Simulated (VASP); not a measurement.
Write the native input for VASP 6.6.1 that does the following.

- Task: single point
- Functional: PBE
- Potentials or basis: VASP PAW PBE potentials, release 64 (Sc_sv, Al)
- Cutoff: 520 eV
- k mesh: 4 × 4 × 4
- Occupations: gaussian, width 0.2 eV
- Spin: no spin polarisation
- Dipole correction: no
- Further INCAR settings: ALGO = Fast; EDIFF = 1e-07; NBANDS = 58

The structure of Sc4Al lies in POSCAR:

```
Sc4Al
1.0
   -3.5109882149     -3.5394698063      2.2340630301
   -3.5423934144      3.5708598971      2.2356359253
   -7.0518791681      0.0304969404     -4.4664493361
Sc Al
8 2
Direct
    0.0035822782      0.6050205535      0.8039019338
    0.5026202663      0.1055932123      0.3046341556
    0.5072193095      0.2925873777      0.8996446714
    0.0073526460      0.7920094794      0.3995879936
    0.9923919102      0.2076512027      0.6005346856
    0.4927307849      0.7082939250      0.1000146699
    0.4974175433      0.8943360176      0.6960582235
    0.9969500643      0.3946488601      0.1957110345
   -0.0000583415      0.0001707202     -0.0001529428
    0.4997935388      0.4996886515      0.5000655749
```

The input as run:

INCAR

```
SYSTEM = Sc4Al
PREC = Accurate
ENCUT = 520
EDIFF = 1E-7
ISMEAR = 0
SIGMA = 0.2
LREAL = .FALSE.
LASPH = .TRUE.
NELM = 100
ALGO = Fast
ISIF = 2
LWAVE = .FALSE.
LCHARG = .FALSE.
GGA = PE
NBANDS = 58
```

KPOINTS

```
Automatic mesh
0
G
  4 4 4
  0 0 0
```

Potentials or basis: VASP PAW PBE potentials, release 64 (Sc_sv, Al).

The run is started by

```sh
$ cat potpaw_PBE.64/Sc_sv/POTCAR potpaw_PBE.64/Al/POTCAR > POTCAR
$ mpirun -np 1 vasp_std > vasp.out
```

Results of the run:

The pressure is 0.0 GPa and the largest force is 0.029 eV/Å. The band gap on the k mesh is zero (bands 47 and 48 overlap by 0.23 eV).

Wall time 10 min on 1 thread of Intel(R) Xeon(R) 6975P-C (Granite Rapids) (shared host), peak memory 0.54 GiB.
